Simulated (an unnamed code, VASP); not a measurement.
## Ti8Si14Pt in VASP and in the unnamed code

```
CELL_PARAMETERS angstrom
0.00000 4.13609 4.27799
4.80813 0.00000 8.55598
4.80813 8.27218 0.00000
ATOMIC_POSITIONS crystal
Ti 0.50721 0.24512 0.24582
Ti 0.75845 0.37168 0.37084
Ti 0.50589 0.24507 0.74823
Ti 0.76006 0.36900 0.87100
Ti 0.50604 0.74900 0.24215
Ti 0.76495 0.86654 0.37729
Ti 0.48398 0.75101 0.75713
Ti 0.75753 0.87055 0.87345
Si 0.81670 0.08976 0.42094
Si 0.16990 0.41546 0.07640
Si 0.09220 0.20327 0.04125
Si 0.41612 0.03982 0.21102
Si 0.83923 0.07835 0.91957
Si 0.09748 0.20435 0.54496
Si 0.42446 0.03836 0.70103
Si 0.84238 0.57618 0.42328
Si 0.16155 0.91767 0.08219
Si 0.09249 0.70089 0.04774
Si 0.41236 0.53819 0.21371
Si 0.85163 0.57424 0.90584
Si 0.16924 0.91716 0.57889
Si 0.43517 0.53417 0.70311
Pt 0.12221 0.67716 0.54705
```

Alike in both runs: task single point; functional PBEsol; k mesh 5 × 3 × 3; occupations methfessel-paxton of order 1, width 0.1 eV; no spin polarisation.

|  | VASP | unnamed code |
| --- | --- | --- |
| version | VASP 6.6.1 | unnamed code |
| potentials or method | VASP PAW PBE potentials, release 64 (Ti_sv, Si, Pt) | plane-wave PAW DFT |
| plane-wave cutoff (eV) | 400 | 420 |
| valence electrons in the cell | 162 | 170 |

|  | VASP | unnamed code | unnamed code less VASP |
| --- | --- | --- | --- |
| rms of the force components (eV/Å) | 0.030 | 0.029 | -0.0010 |

VASP's potentials were made for PBE, not for PBEsol, and the unnamed code warns of the same on its side. VASP's potentials hold 162 valence electrons a cell and the unnamed code's 170, so a difference there can come from the potentials and not from the codes.

Spin-orbit coupling is off throughout.

Run times:

- unnamed code: 33 s of wall time on 4 threads of an Intel Xeon Platinum 8488C (Sapphire Rapids), started by `dft run input.yaml --threads 4 --pin off --max-ram 9420MiB --backend cpu --events-out ev --progress --plain --runs-dir out`.

Each time is that of a single run on a shared host, so it is rough. A time includes anything else that the run computed. The unnamed code was a development build.
